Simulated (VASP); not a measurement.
Li4Mn3CoO8, 32 atoms in the cell. The typed cell holds 32 atoms: a = 6.228 Å, b = 6.168 Å, c = 8.221 Å, α = 90.34°, β = 90.83°, γ = 95.35°. 

| Item | Value |
| --- | --- |
| Program | VASP 6.6.1 |
| Task | single point |
| Functional | LDA |
| Potentials or basis | VASP PAW LDA potentials, release 64 (Li_sv, Mn_pv, Co, O) |
| Cutoff | 520 eV |
| k mesh | 2 × 2 × 2 |
| Occupations | fermi-dirac, width 0.05 eV |
| Spin | collinear spin, ferromagnetic start |
| Dipole correction | no |
| Further INCAR settings | LREAL = Auto; ALGO = Normal; EDIFF = 1e-06; NBANDS = 134 |

Potentials or basis: VASP PAW LDA potentials, release 64 (Li_sv, Mn_pv, Co, O).

Run with:

```bash
$ cat potpaw_LDA.64/Li_sv/POTCAR potpaw_LDA.64/Mn_pv/POTCAR potpaw_LDA.64/Co/POTCAR potpaw_LDA.64/O/POTCAR > POTCAR
$ mpirun -np 1 vasp_std > vasp.out
```

Hardware: 1 × NVIDIA H100 80GB with 1 thread of AMD EPYC 7R13 Processor (Zen 3), on a shared host.

Task: How long does it take, and how much memory?

Result: Wall time 13 min on 1 × NVIDIA H100 80GB with 1 thread of AMD EPYC 7R13 Processor (Zen 3), with other jobs on the host, peak memory 1.7 GiB. Counts: scf iterations 44, k points 8.
